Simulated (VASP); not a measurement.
Wanted: the native input for a VASP 6.6.1 run.

| Item | Value |
| --- | --- |
| Task | single point |
| Functional | r2SCAN |
| Potentials or basis | VASP PAW PBE potentials, release 64 (Cr_pv) |
| Cutoff | 520 eV |
| k mesh | 8 × 8 × 8 |
| Occupations | gaussian, width 0.1 eV |
| Spin | no spin polarisation |
| Dipole correction | no |
| Further INCAR settings | ALGO = Normal; EDIFF = 1e-06; NBANDS = 19 |

Cr:

```xyz
2
Lattice="-2.2206 2.2206 1.2245 2.2206 -2.2206 1.2245 2.2206 2.2206 -1.2245" Properties=species:S:1:pos:R:3 pbc="T T T"
Cr    0.0000    0.0000    0.0000
Cr    0.0000    2.2206    0.6122
```

The input as run:

POSCAR

```
Cr
1.0
   -2.2206300905      2.2206300905      1.2244959588
    2.2206300905     -2.2206300905      1.2244959588
    2.2206300905      2.2206300905     -1.2244959588
Cr
2
Direct
    0.0000000000      0.0000000000      0.0000000000
    0.7500000000      0.2500000000      0.5000000000
```

INCAR.step1

```
PREC     = Accurate       # precision mode
ENCUT    = 520            # plane-wave cutoff, eV
ISMEAR   = 0              # smearing method
SIGMA    = 0.1            # smearing width, eV
LREAL    = F              # projectors in reciprocal space
LASPH    = T              # aspherical terms in the spheres
NELM     = 60             # most SCF steps
NBANDS   = 19             # bands
GGA      = PE             # functional
ALGO     = Normal         # electronic algorithm
EDIFF    = 1E-4           # SCF threshold, eV
LWAVE    = T              # write WAVECAR
LCHARG   = F              # write CHGCAR
```

INCAR.step2

```
PREC     = Accurate       # precision mode
ENCUT    = 520            # plane-wave cutoff, eV
EDIFF    = 1E-6           # SCF threshold, eV
ISMEAR   = 0              # smearing method
SIGMA    = 0.1            # smearing width, eV
LREAL    = F              # projectors in reciprocal space
LASPH    = T              # aspherical terms in the spheres
NELM     = 60             # most SCF steps
ALGO     = Normal         # electronic algorithm
ISIF     = 2              # what is computed and relaxed
LWAVE    = F              # write WAVECAR
LCHARG   = F              # write CHGCAR
METAGGA  = R2SCAN         # meta-GGA
LMIXTAU  = T            
NBANDS   = 19             # bands
ISTART   = 1
```

KPOINTS

```
regular mesh
0
Gamma
  8 8 8
```

Potentials or basis: VASP PAW PBE potentials, release 64 (Cr_pv).

Launch:

```bash
$ cat potpaw_PBE.64/Cr_pv/POTCAR > POTCAR
$ cp INCAR.step1 INCAR
$ mpirun -np 1 vasp_std > vasp.out
$ cp INCAR.step2 INCAR
$ mpirun -np 1 vasp_std > vasp.out
```

Results of the run:

The pressure is 0.9 GPa and the band gap on the k mesh is zero (band 12 reaches 11.62 eV, above the bottom of band 13 at 10.04 eV).

Caveat: the k points lie up to 0.37 Å⁻¹ apart; the PAW data sets were made with another functional, which shifts forces and pressure a little; the run has no spin polarisation.

Run time: 68 s on 1 thread of Intel(R) Xeon(R) 6975P-C (Granite Rapids), on a shared host, peak memory 0.17 GiB.
